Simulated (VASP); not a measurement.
# BaTiO3 (Pm-3m) in VASP: single point with PBE

Aim: the single point of BaTiO3 with PBE.

Everything below comes from runs of VASP 6.6.1. Logs are shortened: lines on timing, memory, paths and dates and some standing lists are left out, and cuts for length are marked.

## (1) The cell of the first run

It takes space group Pm-3m (No. 221, cubic). The conventional cell has a = 4.019 Å, b = 4.019 Å, c = 4.019 Å, α = 90.00°, β = 90.00°, γ = 90.00°. Within 3.7 Å of Ba (site symmetry m-3m) lie 12 O at 2.84 Å and 8 Ti at 3.48 Å. Within 2.7 Å of O (site symmetry 4/mmm) lie 2 Ti at 2.01 Å. Ti (site symmetry m-3m) has 6 O at 2.01 Å within 2.7 Å.

## (2) Single point, PBE, non-collinear spin, zero start, spin-orbit coupling

The input, INCAR:

```
SYSTEM = BaTiO3
PREC     = Accurate       ! precision mode
ENCUT    = 600            ! plane-wave cutoff, eV
EDIFF    = 1E-6           ! SCF threshold, eV
ISMEAR   = 0              ! smearing method
SIGMA    = 0.02           ! smearing width, eV
LREAL    = .FALSE.        ! projectors in reciprocal space
LASPH    = .TRUE.         ! aspherical terms in the spheres
NELM     = 200            ! most SCF steps
ALGO     = Normal         ! electronic algorithm
ISIF     = 2              ! what is computed and relaxed
LWAVE    = .FALSE.        ! write WAVECAR
LCHARG   = .FALSE.        ! write CHGCAR
MAGMOM   = 0 0 0 0 0 0 0 0 0 0 0 0 0 0 0 ! initial moments
LORBIT   = 11             ! projections on sites
LSORBIT  = .TRUE.         ! spin-orbit coupling
GGA_COMPAT= .FALSE.      
LORBMOM  = .TRUE.       
LMAXMIX  = 4              ! l up to which the mixer works
GGA      = PE             ! functional
NBANDS   = 55             ! bands
```

The input, KPOINTS:

```
regular mesh
0
G
  6 6 6
  0 0 0
```

The input, POSCAR:

```
BaTiO3
1.0
    4.0194532092      0.0000000000      0.0000000000
    0.0000000000      4.0194532092      0.0000000000
    0.0000000000      0.0000000000      4.0194532092
Ba O Ti
1 3 1
Direct
    0.0000000000      0.0000000000      0.0000000000
    0.5000000000      0.5000000000      0.0000000000
    0.0000000000      0.5000000000      0.5000000000
    0.5000000000      0.0000000000      0.5000000000
    0.5000000000      0.5000000000      0.5000000000
```

Potentials or basis: VASP PAW PBE potentials, release 64 (Ba_sv, O, Ti_sv).

Run with:

```console
$ cat potpaw_PBE.64/Ba_sv/POTCAR potpaw_PBE.64/O/POTCAR potpaw_PBE.64/Ti_sv/POTCAR > POTCAR
$ mpirun -np 1 vasp_ncl > vasp.out
```

OUTCAR:

```text
SYSTEM = BaTiO3
   PREC = Accurate
   ENCUT = 600
   EDIFF = 1E-6
   ISMEAR = 0
   LREAL = .FALSE.
   LASPH = .TRUE.
   NELM = 200
   ISIF = 2
   LORBIT = 11
   LSORBIT = .TRUE.
   GGA = PE

 ion  position               nearest neighbor table
   1  0.000  0.000  0.000-   2 2.84   3 2.84   4 2.84   3 2.84   4 2.84   2 2.84   3 2.84   3 2.84
                             2 2.84   4 2.84   4 2.84   2 2.84   5 3.48   5 3.48   5 3.48   5 3.48
   2  0.500  0.500  0.000-   5 2.01   5 2.01   1 2.84   1 2.84   1 2.84   1 2.84
   3  0.000  0.500  0.500-   5 2.01   5 2.01   1 2.84   1 2.84   1 2.84   1 2.84
   4  0.500  0.000  0.500-   5 2.01   5 2.01   1 2.84   1 2.84   1 2.84   1 2.84
   5  0.500  0.500  0.500-   2 2.01   3 2.01   4 2.01   2 2.01   4 2.01   3 2.01   1 3.48   1 3.48
                             1 3.48   1 3.48   1 3.48   1 3.48   1 3.48   1 3.48

  LATTYP: Found a simple cubic cell.
 ALAT       =     4.0194532092

  Lattice vectors:

 A1 = (   4.0194532092,   0.0000000000,   0.0000000000)
 A2 = (   0.0000000000,   4.0194532092,   0.0000000000)
 A3 = (   0.0000000000,   0.0000000000,   4.0194532092)

Analysis of symmetry for initial positions (statically):
=====================================================================
 Subroutine PRICEL returns:
 Original cell was already a primitive cell.

 Routine SETGRP: Setting up the symmetry group for a
 simple cubic supercell.

 Subroutine GETGRP returns: Found 48 space group operations
 (whereof 48 operations were pure point group operations)
 out of a pool of 48 trial point group operations.

The static configuration has the point symmetry O_h .

Analysis of symmetry for dynamics (positions and initial velocities):
=====================================================================
 Subroutine PRICEL returns:
 Original cell was already a primitive cell.

 Routine SETGRP: Setting up the symmetry group for a
 simple cubic supercell.

 Subroutine GETGRP returns: Found 48 space group operations
 (whereof 48 operations were pure point group operations)
 out of a pool of 48 trial point group operations.

The dynamic configuration has the point symmetry O_h .

Analysis of structural, dynamic, and magnetic symmetry:
=====================================================================
 Subroutine PRICEL returns:
 Original cell was already a primitive cell.

 Routine SETGRP: Setting up the symmetry group for a
 simple cubic supercell.

 Subroutine GETGRP returns: Found 48 space group operations
 (whereof 48 operations were pure point group operations)
 out of a pool of 48 trial point group operations.

The overall configuration has the point symmetry O_h .

 Subroutine INISYM returns: Found 48 space group operations
 (whereof 48 operations are pure point group operations),
 and found     1 'primitive' translations

----------------------------------------------------------------------------------------

                                     Primitive cell

  volume of cell :      64.9383

  direct lattice vectors                    reciprocal lattice vectors
     4.019453209  0.000000000  0.000000000     0.248790059  0.000000000  0.000000000
     0.000000000  4.019453209  0.000000000     0.000000000  0.248790059  0.000000000
     0.000000000  0.000000000  4.019453209     0.000000000  0.000000000  0.248790059

  length of vectors
     4.019453209  4.019453209  4.019453209     0.248790059  0.248790059  0.248790059

  position of ions in fractional coordinates (direct lattice)
     0.000000000  0.000000000  0.000000000
     0.500000000  0.500000000  0.000000000
     0.000000000  0.500000000  0.500000000
     0.500000000  0.000000000  0.500000000
     0.500000000  0.500000000  0.500000000

  ion indices of the primitive-cell ions
   primitive index   ion index
                 1           1
                 2           2
                 3           3
                 4           4
                 5           5

[... 119 lines left out ...]
 val. band max:        3.7415293797   @ k =   0.5000   0.5000   0.5000
 cond. band min:       5.4449373376   @ k =   0.0000   0.0000   0.0000
 fundamental gap:      1.7034079579
 Fermi energy:         3.9554647856

 k-point     1 :       0.0000    0.0000    0.0000
  band No.  band energies     occupation
      1     -52.9556      1.00000
      2     -52.9556      1.00000
      3     -29.5951      1.00000
      4     -29.5951      1.00000
      5     -28.9439      1.00000
      6     -28.9439      1.00000
[... 1089 lines left out ...]
     51      10.4521      0.00000
     52      10.4521      0.00000
 [bands above 52 left out]

------------------------ aborting loop because EDIFF is reached ----------------------------------------

  FORCE on cell =-STRESS in cart. coord.  units (eV):
  Direction    XX          YY          ZZ          XY          YZ          ZX
  --------------------------------------------------------------------------------------
  -------------------------------------------------------------------------------------
  Total        0.6127956      0.6127956      0.6127956     -0.0000000      0.0000000     -0.0000000
  in kB       15.1190783     15.1190783     15.1190783     -0.0000000      0.0000000     -0.0000000
  external PRESSURE =      15.1190783 kB  Pullay stress =       0.0000000 kB

 VOLUME and BASIS-vectors are now :
 -----------------------------------------------------------------------------
  energy-cutoff  :      600.00
  volume of cell :       64.94
      direct lattice vectors                 reciprocal lattice vectors
     4.019453209  0.000000000  0.000000000     0.248790059  0.000000000  0.000000000
     0.000000000  4.019453209  0.000000000     0.000000000  0.248790059  0.000000000
     0.000000000  0.000000000  4.019453209     0.000000000  0.000000000  0.248790059

 POSITION                                       TOTAL-FORCE (eV/Angst)
 -----------------------------------------------------------------------------------
      0.00000      0.00000      0.00000         0.000000      0.000000      0.000000
      2.00973      2.00973      0.00000         0.000000      0.000000      0.000000
      0.00000      2.00973      2.00973         0.000000      0.000000      0.000000
      2.00973      0.00000      2.00973         0.000000      0.000000      0.000000
      2.00973      2.00973      2.00973         0.000000      0.000000      0.000000
 -----------------------------------------------------------------------------------
    total drift:                                0.000000     -0.000000     -0.000000

  FREE ENERGIE OF THE ION-ELECTRON SYSTEM (eV)
  ---------------------------------------------------
  free  energy   TOTEN  =       -40.1847137872 eV

  energy  without entropy=      -40.1847137872  energy(sigma->0) =      -40.18471379

 orbital moment (x)

 # of ion     p       d       tot
 ----------------------------------------
  1        -0.000  -0.000  -0.000
  2         0.000   0.000   0.000
  3         0.000   0.000   0.000
  4         0.000   0.000   0.000
  5        -0.000  -0.000  -0.000
 ----------------------------------------
            0.000  -0.000  -0.000

 orbital moment (y)

 # of ion     p       d       tot
 ----------------------------------------
  1         0.000  -0.000  -0.000
  2         0.000   0.000   0.000
  3        -0.000   0.000  -0.000
  4        -0.000   0.000  -0.000
  5        -0.000   0.000   0.000
 ----------------------------------------
           -0.000  -0.000  -0.000

 orbital moment (z)

 # of ion     p       d       tot
 ----------------------------------------
  1         0.000   0.000   0.000
  2        -0.000   0.000  -0.000
  3        -0.000   0.000  -0.000
  4         0.000   0.000   0.000
  5         0.000   0.000   0.000
 ----------------------------------------
           -0.000   0.000   0.000

 Spin-Orbit-Coupling matrix elements

 Ion:    1  E_soc:     -0.3837540
 l=   1
     0.0000000    -0.0638080    -0.0638080
    -0.0638080     0.0000000    -0.0638080
    -0.0638080    -0.0638080     0.0000000
 l=   2
     0.0000000    -0.0000345     0.0000000    -0.0000345    -0.0001166
    -0.0000345     0.0000000    -0.0000874    -0.0000345    -0.0000291
     0.0000000    -0.0000874     0.0000000    -0.0000874     0.0000000
    -0.0000345    -0.0000345    -0.0000874     0.0000000    -0.0000291
    -0.0001166    -0.0000291     0.0000000    -0.0000291     0.0000000
 l=   3
     0.0000000     0.0000000     0.0000000     0.0000000     0.0000000     0.0000000     0.0000000
     0.0000000     0.0000000     0.0000000     0.0000000     0.0000000     0.0000000     0.0000000
     0.0000000     0.0000000     0.0000000     0.0000000     0.0000000     0.0000000     0.0000000
     0.0000000     0.0000000     0.0000000     0.0000000     0.0000000     0.0000000     0.0000000
[... 69 lines left out ...]
 l=   2
     0.0000000    -0.0000188     0.0000000    -0.0000188    -0.0000482
    -0.0000188     0.0000000    -0.0000362    -0.0000188    -0.0000121
     0.0000000    -0.0000362     0.0000000    -0.0000362     0.0000000
    -0.0000188    -0.0000188    -0.0000362     0.0000000    -0.0000121
    -0.0000482    -0.0000121     0.0000000    -0.0000121     0.0000000
 l=   3
     0.0000000     0.0000000     0.0000000     0.0000000     0.0000000     0.0000000     0.0000000
     0.0000000     0.0000000     0.0000000     0.0000000     0.0000000     0.0000000     0.0000000
     0.0000000     0.0000000     0.0000000     0.0000000     0.0000000     0.0000000     0.0000000
     0.0000000     0.0000000     0.0000000     0.0000000     0.0000000     0.0000000     0.0000000
     0.0000000     0.0000000     0.0000000     0.0000000     0.0000000     0.0000000     0.0000000
     0.0000000     0.0000000     0.0000000     0.0000000     0.0000000     0.0000000     0.0000000
     0.0000000     0.0000000     0.0000000     0.0000000     0.0000000     0.0000000     0.0000000

 total charge

# of ion       s       p       d       tot
------------------------------------------
    1        2.007   5.649   0.322   7.979
    2        1.560   3.463   0.000   5.023
    3        1.560   3.463   0.000   5.023
    4        1.560   3.463   0.000   5.023
    5        2.206   6.261   1.684  10.151
--------------------------------------------------
tot          8.893  22.300   2.007  33.200

 magnetization (x)

# of ion       s       p       d       tot
------------------------------------------
    1        0.000  -0.000  -0.000  -0.000
    2        0.000   0.000   0.000   0.000
    3       -0.000   0.000   0.000   0.000
    4       -0.000  -0.000   0.000  -0.000
    5        0.000   0.000   0.000   0.000
--------------------------------------------------
tot          0.000   0.000  -0.000   0.000

 magnetization (y)

# of ion       s       p       d       tot
------------------------------------------
    1        0.000   0.000   0.000   0.000
    2       -0.000  -0.000   0.000  -0.000
    3       -0.000   0.000   0.000  -0.000
    4       -0.000  -0.000   0.000  -0.000
    5        0.000  -0.000   0.000   0.000
--------------------------------------------------
tot         -0.000  -0.000   0.000   0.000

 magnetization (z)

# of ion       s       p       d       tot
------------------------------------------
    1        0.000   0.000   0.000   0.000
    2       -0.000  -0.000   0.000  -0.000
    3       -0.000  -0.000   0.000  -0.000
    4        0.000   0.000   0.000   0.000
    5       -0.000   0.000   0.000  -0.000
--------------------------------------------------
tot          0.000  -0.000   0.000   0.000
```

It took 3.8 min on 1 thread of Oxide Virtual Turin-like, shared host; peak memory 0.36 GiB.

Results:

```yaml
Free_energy: -40.1847 eV
Pressure: 1.5 GPa
Net_moment: 0.00 μB per cell
Valence_electrons_inside_the_program's_atomic_spheres: Ba 7.98; O 5.02; Ti 10.15
```

Moments on the atoms (μB; x, y, z):
```
Ba  0.00 0.00 0.00
O   0.00 0.00 0.00
O   0.00 0.00 0.00
O   0.00 0.00 0.00
Ti  0.00 0.00 0.00
```
